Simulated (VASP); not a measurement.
# Ru16N in VASP: further runs, part 2 of 2

VASP 6.6.1.

**3. Single point, PBE**

INCAR

```
ALGO = Fast
DIPOL = 0.5 0.5 0.341
EDIFF = 1E-7
ENCUT = 520
GGA = PE
IDIPOL = 3
ISIF = 2
ISMEAR = 0
LASPH = T
LCHARG = F
LDIPOL = T
LREAL = Auto
LWAVE = F
NBANDS = 128
NELM = 100
PREC = Accurate
SIGMA = 0.1
```

KPOINTS

```
k-points
0
Gamma
  6 6 1
```

POSCAR

```
Ru16N
1.0
    5.4400501761      0.0000000000      0.0000000000
   -2.7200250880      4.7112216504      0.0000000000
    0.0000000000      0.0000000000     21.8659169401
Ru N
16 1
Direct
    0.3333333333      0.1666666667      0.1829331014
    0.3333333333      0.6666666667      0.1829331014
    0.8333333333      0.1666666667      0.1829331014
    0.8333333333      0.6666666667      0.1829331014
    0.1666666667      0.3333333333      0.2811857727
    0.1666666667      0.8333333333      0.2811857727
    0.6666666667      0.3333333333      0.2811857727
    0.6666666667      0.8333333333      0.2811857727
    0.3333333333      0.1666666667      0.3790822100
    0.3333333333      0.6666666667      0.3790822100
    0.8333333333      0.1666666667      0.3790822100
    0.8333333333      0.6666666667      0.3790822100
    0.1666666667      0.3333333333      0.4740673336
    0.1666666667      0.8333333333      0.4740673336
    0.6666666667      0.3333333333      0.4740673336
    0.6666666667      0.8333333333      0.4740673336
    0.4166666667      0.5000000000      0.5335790767
```

Potentials or basis: VASP PAW PBE potentials, release 64 (Ru_pv, N).

The run is started by

```bash
$ cat potpaw_PBE.64/Ru_pv/POTCAR potpaw_PBE.64/N/POTCAR > POTCAR
$ mpirun -np 1 vasp_std > vasp.out
```

OUTCAR:

```text
EDIFF = 1E-7
   ENCUT = 520
   GGA = PE
   ISIF = 2
   ISMEAR = 0
   LASPH = T
   LREAL = Auto
   NELM = 100
   PREC = Accurate

 ion  position               nearest neighbor table
   1  0.333  0.167  0.183-   5 2.66   7 2.66   6 2.66   3 2.72   3 2.72   2 2.72   2 2.72   4 2.72
                             4 2.72
   2  0.333  0.667  0.183-   6 2.66   8 2.66   5 2.66   4 2.72   4 2.72   1 2.72   1 2.72   3 2.72
                             3 2.72
   3  0.833  0.167  0.183-   7 2.66   5 2.66   8 2.66   1 2.72   1 2.72   4 2.72   4 2.72   2 2.72
                             2 2.72
   4  0.833  0.667  0.183-   8 2.66   6 2.66   7 2.66   2 2.72   2 2.72   3 2.72   3 2.72   1 2.72
                             1 2.72
   5  0.167  0.333  0.281-   9 2.65  11 2.65  10 2.65   1 2.66   3 2.66   2 2.66   7 2.72   7 2.72
                             6 2.72   6 2.72   8 2.72   8 2.72
[... 2839 lines left out ...]
 -----------------------------------------------------------------------------
  energy-cutoff  :      520.00
  volume of cell :      560.41
      direct lattice vectors                 reciprocal lattice vectors
     5.440050176  0.000000000  0.000000000     0.183821834  0.106129585  0.000000000
    -2.720025088  4.711221650  0.000000000     0.000000000  0.212259171  0.000000000
     0.000000000  0.000000000 21.865916940     0.000000000  0.000000000  0.045733275

 POSITION                                       TOTAL-FORCE (eV/Angst)
 -----------------------------------------------------------------------------------
      1.36001      0.78520      4.00000         0.027316     -0.042900      0.687268
     -0.00000      3.14081      4.00000        -0.038622      0.034096      0.609778
      4.08004      0.78520      4.00000        -0.019848      0.009874      0.551264
      2.72003      3.14081      4.00000         0.019673     -0.025725      0.820527
      0.00000      1.57041      6.14838        -0.078697     -0.082546     -0.481122
     -1.36001      3.92602      6.14838         0.001077     -0.030998     -0.739851
[... 9 lines left out ...]
      1.36001      3.92602     10.36592         0.250585     -0.346168      1.351185
      0.90668      2.35561     11.66720         1.110649      1.090153      0.064500
 -----------------------------------------------------------------------------------
    total drift:                                0.000091      0.000125      0.032250

  FREE ENERGIE OF THE ION-ELECTRON SYSTEM (eV)
  ---------------------------------------------------
  free  energy   TOTEN  =      -147.3036655152 eV

  energy  without entropy=     -147.2126555889  energy(sigma->0) =     -147.25816055

 vacuum level on the upper side and lower side of the slab         7.497         7.000
```

Wall time 2 h (1 thread of Oxide Virtual Turin-like, shared host); peak memory 1.1 GiB.

What came out:

| Item | Value |
| --- | --- |
| Free energy | -147.3037 eV |
| Largest force | 1.558 eV/Å |
| Band gap on the k mesh | zero (an odd number of electrons rules out a gap without spin polarisation) |

Forces in eV/Å, atoms in the order of the input:
```
Ru   0.027 -0.043  0.687
Ru  -0.039  0.034  0.610
Ru  -0.020  0.010  0.551
Ru   0.020 -0.026  0.821
Ru  -0.079 -0.083 -0.481
Ru   0.001 -0.031 -0.740
Ru   0.064  0.012 -0.786
Ru   0.052  0.084 -0.565
Ru   0.060 -0.108 -0.431
Ru  -0.218  0.141 -0.762
Ru  -0.485 -0.074 -1.179
Ru   0.005 -0.050 -0.279
Ru  -0.452 -0.897  0.755
Ru  -0.098  0.085 -0.274
Ru  -0.200  0.201  0.658
Ru   0.251 -0.346  1.351
N    1.111  1.090  0.065
```

Levels at points of the mesh, in eV from the Fermi level:
```
           k point  band 111  band 112  band 113  band 114  band 115  band 116  band 117  band 118  band 119  band 120
(0.00, 0.00, 0.00)      0.46      0.46      0.69      0.82      0.88      0.93      1.08      1.10      1.18      1.24
(0.50, 0.00, 0.00)     -0.69     -0.63     -0.59     -0.50     -0.39     -0.17     -0.11      0.02      0.06      0.10
(0.00, 0.50, 0.00)     -0.66     -0.64     -0.58     -0.50     -0.33     -0.23     -0.16      0.01      0.07      0.09
(0.50, 0.50, 0.00)     -0.67     -0.64     -0.59     -0.58     -0.25     -0.20     -0.14     -0.03      0.06      0.12
```
